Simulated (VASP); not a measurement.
Input of a VASP 6.6.1 run:

INCAR

```
PREC     = Accurate       # precision mode
ENCUT    = 520            # plane-wave cutoff, eV
EDIFF    = 1E-7           # SCF threshold, eV
ISMEAR   = 0              # smearing method
SIGMA    = 0.1            # smearing width, eV
LREAL    = F              # projectors in reciprocal space
LASPH    = T              # aspherical terms in the spheres
NELM     = 100            # most SCF steps
ALGO     = Normal         # electronic algorithm
ISIF     = 2              # what is computed and relaxed
LWAVE    = F              # write WAVECAR
LCHARG   = F              # write CHGCAR
GGA      = PS             # functional
NBANDS   = 41             # bands
```

File KPOINTS:

```
Automatic mesh
0
Gamma
  12 12 4
```

POSCAR

```
AlCr2C
1.0
    2.7843494272      0.0000000000      0.0000000000
   -1.3921747136      2.4113173369      0.0000000000
    0.0000000000      0.0000000000     12.4631327281
Al Cr C
2 4 2
Direct
    0.6666666667      0.3333333333      0.2500000000
    0.3333333333      0.6666666667      0.7500000000
    0.3333333333      0.6666666667      0.4144969776
    0.6666666667      0.3333333333      0.9144969776
    0.6666666667      0.3333333333      0.5855030224
    0.3333333333      0.6666666667      0.0855030224
    0.0000000000      0.0000000000      0.5000000000
    0.0000000000      0.0000000000      0.0000000000
```

Potentials or basis: VASP PAW PBE potentials, release 64 (Al, Cr_pv, C).

Launch:

```sh
$ cat potpaw_PBE.64/Al/POTCAR potpaw_PBE.64/Cr_pv/POTCAR potpaw_PBE.64/C/POTCAR > POTCAR
$ mpirun -np 1 vasp_std > vasp.out
```

Predict the band gap on the k mesh.

zero (bands 31 and 32 overlap by 0.91 eV).

Estimate the pressure.

6.7 GPa.

Forces in eV/Å, atoms in the order of the input:
```
Al   0.000  0.000  0.000
Al   0.000  0.000  0.000
Cr   0.000  0.000 -0.039
Cr   0.000  0.000 -0.039
Cr   0.000  0.000  0.039
Cr   0.000  0.000  0.039
C    0.000  0.000  0.000
C    0.000  0.000  0.000
```

Caveat: the cell stands under pressure; the PAW data sets were made with another functional, which shifts forces and pressure a little; the run has no spin polarisation. Spin polarisation is off, so any magnetic state and its effect on volume and gap are missing.

The PBEsol single point behind this (8 atoms in its input) took 2 min (wall time) on one MPI rank of AMD EPYC 9R45 (Zen 5). The host was shared with other jobs, which can slow a run.
